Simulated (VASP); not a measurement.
# BeS in VASP: notebook

Aim: see how the results for BeS move with the level of theory and the settings. Levels: PBE, r2SCAN. Tasks: single point.

Program: VASP 6.6.1. These are calculated values, not measurements. Logs are shortened: lines on timing, memory, paths and dates and some standing lists are left out, and cuts for length are marked.

### Step 1. The cell of the first run

It takes space group R3m (No. 160, trigonal). Conventional cell: a = 3.511 Å, b = 3.511 Å, c = 8.373 Å, α = 90.00°, β = 90.00°, γ = 120.00°. Be (site symmetry 3m) has 4 S at 2.11 to 2.14 Å within 2.8 Å. S (site symmetry 3m) has 4 Be at 2.11 to 2.14 Å within 2.8 Å.

### Step 2. Single point, PBE (epitaxial 111 strain +2.0%)

INCAR

```
PREC     = Accurate       # precision mode
ENCUT    = 520            # plane-wave cutoff, eV
EDIFF    = 1E-7           # SCF threshold, eV
ISMEAR   = 0              # smearing method
SIGMA    = 0.01           # smearing width, eV
LREAL    = False          # projectors in reciprocal space
LASPH    = True           # aspherical terms in the spheres
NELM     = 60             # most SCF steps
ALGO     = Normal         # electronic algorithm
ISIF     = 2              # what is computed and relaxed
LWAVE    = False          # write WAVECAR
LCHARG   = False          # write CHGCAR
GGA      = PE             # functional
NBANDS   = 11             # bands
```

KPOINTS

```
Automatic mesh
0
Gamma
  6 6 6
```

POSCAR

```
BeS
1.0
   -0.0439116223      2.4390807326      2.4390807326
    2.4390807326     -0.0439116223      2.4390807326
    2.4390807326      2.4390807326     -0.0439116223
Be S
1 1
Direct
   -0.0007921411     -0.0007921411     -0.0007921411
    0.2507921411      0.2507921411      0.2507921411
```

Potentials or basis: VASP PAW PBE potentials, release 64 (Be, S).

Run with:

```bash
> cat potpaw_PBE.64/Be/POTCAR potpaw_PBE.64/S/POTCAR > POTCAR
> mpirun -np 1 vasp_std > vasp.out
```

OUTCAR:

```text
PREC = Accurate
   ENCUT = 520
   EDIFF = 1E-7
   ISMEAR = 0
   LREAL = False
   LASPH = True
   NELM = 60
   ISIF = 2
   GGA = PE

 ion  position               nearest neighbor table
   1  0.999  0.999  0.999-   2 2.11   2 2.14   2 2.14   2 2.14
   2  0.251  0.251  0.251-   1 2.11   1 2.14   1 2.14   1 2.14

  LATTYP: Found a trigonal (rhomboedric) cell.
 ALAT       =     3.4496605443
 COS(alpha) =     0.4819185509

  Lattice vectors:

 A1 = (  -0.0439116223,   2.4390807326,   2.4390807326)
 A2 = (   2.4390807326,  -0.0439116223,   2.4390807326)
 A3 = (   2.4390807326,   2.4390807326,  -0.0439116223)

Analysis of symmetry for initial positions (statically):
=====================================================================
 Subroutine PRICEL returns:
 Original cell was already a primitive cell.

 Routine SETGRP: Setting up the symmetry group for a
 trigonal (rhombohedral) supercell.

 Subroutine GETGRP returns: Found  6 space group operations
 (whereof  6 operations were pure point group operations)
 out of a pool of 12 trial point group operations.

The static configuration has the point symmetry C_3v.

Analysis of symmetry for dynamics (positions and initial velocities):
=====================================================================
 Subroutine PRICEL returns:
 Original cell was already a primitive cell.

 Routine SETGRP: Setting up the symmetry group for a
 trigonal (rhombohedral) supercell.

 Subroutine GETGRP returns: Found  6 space group operations
 (whereof  6 operations were pure point group operations)
 out of a pool of 12 trial point group operations.

The dynamic configuration has the point symmetry C_3v.

 Subroutine INISYM returns: Found  6 space group operations
 (whereof  6 operations are pure point group operations),
 and found     1 'primitive' translations

----------------------------------------------------------------------------------------

                                     Primitive cell

  volume of cell :      29.8044

  direct lattice vectors                    reciprocal lattice vectors
    -0.043911622  2.439080733  2.439080733    -0.199540799  0.203199063  0.203199063
     2.439080733 -0.043911622  2.439080733     0.203199063 -0.199540799  0.203199063
     2.439080733  2.439080733 -0.043911622     0.203199063  0.203199063 -0.199540799

  length of vectors
     3.449660544  3.449660544  3.449660544     0.349851753  0.349851753  0.349851753

  position of ions in fractional coordinates (direct lattice)
     0.999207859  0.999207859  0.999207859
[... 82 lines left out ...]
   IBRION =     -1    ionic relax: 0-MD 1-quasi-New 2-CG
   NFREE  =      0    steps in history (QN), initial steepest desc. (CG)
   ISIF   =      2    stress and relaxation
   ISYM   =      2    0-nonsym 1-usesym 2-fastsym
   POTIM  = 0.5000    time-step for ionic-motion
   TEBEG  =    0.0;   TEEND  =   0.0 temperature during run
   PSTRESS=    0.0 pullay stress
   NELECT =       8.0000    total number of electrons
   NUPDOWN=      -1.0000    fix difference up-down
   EMIN   =  10.00;   EMAX   =-10.00  energy-range for DOS
   EFERMI =   0.00;   METHOD = LEGACY
   ISMEAR =     0;   SIGMA  =   0.01  broadening in eV -4-tet -1-fermi 0-gaus
   EFERMI_NEDOS =   21; number of points for ismear=-14 and -15
   IALGO  =     38    algorithm
   IMIX   =      4    mixing-type and parameters
     AMIX     =   0.40;   BMIX     =  1.00
     AMIX_MAG =   1.60;   BMIX_MAG =  1.00
  volume/ion in A,a.u.               =      14.90       100.56
  Fermi-wavevector in a.u.,A,eV,Ry     =   1.056035  1.995616 15.173345  1.115209
  Thomas-Fermi vector in A             =   2.191255
   LORBIT       =      0    0 simple, 1 ext, 2 COOP (PROOUT), +10 PAW based schemes
   GGA     = PE    functional components
   LHFCALC =     F    Hartree Fock is set to
   AEXX    =    0.0000 exact exchange contribution
   IVDW    =     0    specifies the selected vdW correction
   LEPSILON=     F    determine dielectric tensor
   LRPA    =     F    only Hartree local field effects (RPA)
 non-spin polarized calculation
 Gauss-broadening in eV      SIGMA  =   0.01
  energy-cutoff  :      520.00
  volume of cell :       29.80
 maximum number of plane-waves:       833
 NGX is ok and might be reduce to    28
   NGX = 13   NGY = 13   NGZ = 13

 number of electron       8.0000000 magnetization

 Free energy of the ion-electron system (eV)
  ---------------------------------------------------
  ext. energy  EPLUGINS =         0.00000000
  ---------------------------------------------------
  free energy    TOTEN  =        -9.99777250 eV

  energy without entropy =       -9.99777250  energy(sigma->0) =       -9.99777250

 E-fermi :   3.9264     XC(G=0):  -9.5491

 val. band max:        3.8402060036   @ k =   0.0000   0.0000   0.0000
 cond. band min:       6.9260071037   @ k =   0.5000   0.5000  -0.0000
 fundamental gap:      3.0858011001
 Fermi energy:         3.9264427746

 k-point     1 :       0.0000    0.0000    0.0000
  band No.  band energies     occupation
      1      -9.6734      2.00000
      2       3.6791      2.00000
      3       3.6791      2.00000
      4       3.8402      2.00000
      5       9.1074      0.00000
      6       9.3028      0.00000
      7       9.3028      0.00000
      8       9.7924      0.00000
      9      16.4633      0.00000
     10      16.4633      0.00000
     11      18.2698      0.00000
[... 309 lines left out ...]
 k-point    24 :      -0.3333    0.5000    0.1667
  band No.  band energies     occupation
      1      -7.6424      2.00000
      2      -0.6682      2.00000
      3       0.4907      2.00000
      4       0.7471      2.00000
      5       8.8644      0.00000
      6      10.3981      0.00000
      7      13.4441      0.00000
      8      14.0904      0.00000
      9      17.7269      0.00000
     10      17.9546      0.00000
     11      20.4191      0.00000

 [... further k-points ...]
[... 5 lines left out ...]
  --------------------------------------------------------------------------------------
  -------------------------------------------------------------------------------------
  Total       -0.4421207     -0.4421207     -0.4421207      0.2614415      0.2614415      0.2614415
  in kB      -23.7668484    -23.7668484    -23.7668484     14.0541720     14.0541720     14.0541720
  external PRESSURE =     -23.7668484 kB  Pullay stress =       0.0000000 kB

 VOLUME and BASIS-vectors are now :
 -----------------------------------------------------------------------------
  energy-cutoff  :      520.00
  volume of cell :       29.80
      direct lattice vectors                 reciprocal lattice vectors
    -0.043911622  2.439080733  2.439080733    -0.199540799  0.203199063  0.203199063
     2.439080733 -0.043911622  2.439080733     0.203199063 -0.199540799  0.203199063
     2.439080733  2.439080733 -0.043911622     0.203199063  0.203199063 -0.199540799

 POSITION                                       TOTAL-FORCE (eV/Angst)
 -----------------------------------------------------------------------------------
      4.83042      4.83042      4.83042        -0.005229     -0.005229     -0.005229
      1.21239      1.21239      1.21239         0.005229      0.005229      0.005229
 -----------------------------------------------------------------------------------
    total drift:                                0.000004      0.000004      0.000004

  FREE ENERGIE OF THE ION-ELECTRON SYSTEM (eV)
  ---------------------------------------------------
  free  energy   TOTEN  =        -9.9977725009 eV

  energy  without entropy=       -9.9977725009  energy(sigma->0) =       -9.99777250
```

OSZICAR:

```text
N       E                     dE             d eps       ncg     rms          rms(c)
DAV:   1     0.209229917808E+02    0.20923E+02   -0.38062E+03   712   0.620E+02
DAV:   2    -0.884859742021E+01   -0.29772E+02   -0.28658E+02   901   0.117E+02
DAV:   3    -0.101459776034E+02   -0.12974E+01   -0.12945E+01   959   0.243E+01
DAV:   4    -0.101533394524E+02   -0.73618E-02   -0.73604E-02   845   0.203E+00
DAV:   5    -0.101534076028E+02   -0.68150E-04   -0.68150E-04   919   0.198E-01    0.533E+00
DAV:   6    -0.100299247405E+02    0.12348E+00   -0.12774E-01   802   0.164E+00    0.364E+00
DAV:   7    -0.999626891682E+01    0.33656E-01   -0.10475E-01   868   0.167E+00    0.106E+00
DAV:   8    -0.999761971824E+01   -0.13508E-02   -0.68268E-03   895   0.416E-01    0.133E-01
DAV:   9    -0.999770560216E+01   -0.85884E-04   -0.51536E-04   886   0.143E-01    0.280E-02
DAV:  10    -0.999776584525E+01   -0.60243E-04   -0.82882E-05   800   0.543E-02    0.154E-02
DAV:  11    -0.999777210323E+01   -0.62580E-05   -0.14692E-05   920   0.207E-02    0.944E-03
DAV:  12    -0.999777243893E+01   -0.33570E-06   -0.41500E-07   846   0.438E-03    0.151E-03
DAV:  13    -0.999777255073E+01   -0.11180E-06   -0.83987E-08   862   0.163E-03    0.214E-03
DAV:  14    -0.999777250091E+01    0.49819E-07   -0.13746E-08   397   0.586E-04
   1 F= -.99977725E+01 E0= -.99977725E+01  d E =-.131657E-36
```

Run time: 13 s. Hardware: 1 thread of Intel Xeon 6975P-C, shared host; peak memory 0.15 GiB.

Results:

* Free energy: -9.9978 eV
* Pressure: -2.4 GPa
* Largest force: 0.009 eV/Å
* Band gap on the k mesh: 3.09 eV, indirect (least direct gap 5.27 eV)

Forces on the atoms (eV/Å):
```
Be  -0.005 -0.005 -0.005
S    0.005  0.005  0.005
```

Caveat: the cell differs from its parent crystal (epitaxial 111 strain +2.0%).

(Continued in part 2 of 2.)
